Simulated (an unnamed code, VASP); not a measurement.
## One calculation of Mn, two programs

File INCAR:

```
SYSTEM = Mn
PREC = Accurate ; ENCUT = 520
EDIFF = 1E-6 ; ISMEAR = -1
SIGMA = 0.1 ; LREAL = .False.
LASPH = .True. ; NELM = 100
ALGO = Normal ; ISIF = 2
LWAVE = .False. ; LCHARG = .True.
GGA = RP ; LELF = .True.
LVHAR = .True. ; NBANDS = 20
```

Contents of KPOINTS:

```
Automatic mesh
0
Gamma
  16 16 9
  0 0 0
```

POSCAR

```
Mn
1.0
   -1.3628304526      1.6578929278      1.2155695391
    1.6578929278     -1.3628304526      1.2155695391
    2.7783621465      2.7783621465     -0.6751620755
Mn
2
Direct
    0.0417013390      0.9582986610      1.0000000000
    0.7082986610      0.2917013390      0.5000000000
```

Input for the unnamed code:

```yaml
crystal:
  lattice:
    - [-1.3628304526, 1.6578929278, 1.2155695391]
    - [1.6578929278, -1.3628304526, 1.2155695391]
    - [2.7783621465, 2.7783621465, -0.6751620755]
  atoms:
    - { symbol: Mn, position: [0.041701339, 0.958298661, 1.0] }
    - { symbol: Mn, position: [0.708298661, 0.291701339, 0.5] }
hamiltonian:
  xc: rpbe
  pseudopotentials:
    kind: paw
    paw:
      Mn: "pseudopotentials/Mn.paw"
basis:
  ecutwfc: 420
  fft_grid_basis: typed
kpoints:
  mp_grid: { grid: [16, 16, 9], shift: [0, 0, 0] }
magnetization:
  spin_polarized: false
scf:
  occupations: { method: fermi_dirac, width: 0.1 }
  lower_state_search: "off"
output:
  stress: true
```

Alike in both runs: task single point; functional RPBE; k mesh 16 × 16 × 9; occupations fermi-dirac, width 0.1 eV; no spin polarisation.

|  | VASP | unnamed code |
| --- | --- | --- |
| version | VASP 6.6.1 | unnamed code |
| potentials or method | VASP PAW PBE potentials, release 64 (Mn_pv) | plane waves (420 eV) with PAW, scalar-relativistic |
| plane-wave cutoff (eV) | 520 | 420 |
| valence electrons in the cell | 26 | 30 |

The unnamed code gave:

- pressure (GPa): 11.7
- traceless stress, the component that is largest in VASP (GPa): -0.06

**Question.** What did VASP give for the same quantities?

**Answer.** Pressure (GPa): 11.8; traceless stress, the component that is largest in VASP (GPa): -0.02.

VASP's potentials were made for PBE, not for RPBE. VASP's potentials hold 26 valence electrons a cell and the unnamed code's 30, so a difference there can come from the potentials and not from the codes.

Time and hardware:

|  | unnamed code | VASP |
| --- | --- | --- |
| wall time | 5.5 s | not given |
| run on | 2 threads | 1 core |
| processor | Arm Neoverse V2 | Intel Xeon Platinum 8375C (Ice Lake) |
| launch command | not recorded | `mpirun -np 1 vasp_std > vasp.out` |

Each run was timed once on a host shared with other jobs, which can slow it. A time includes anything else that the run computed. The unnamed code was a development build. These times show the scale of the cost.
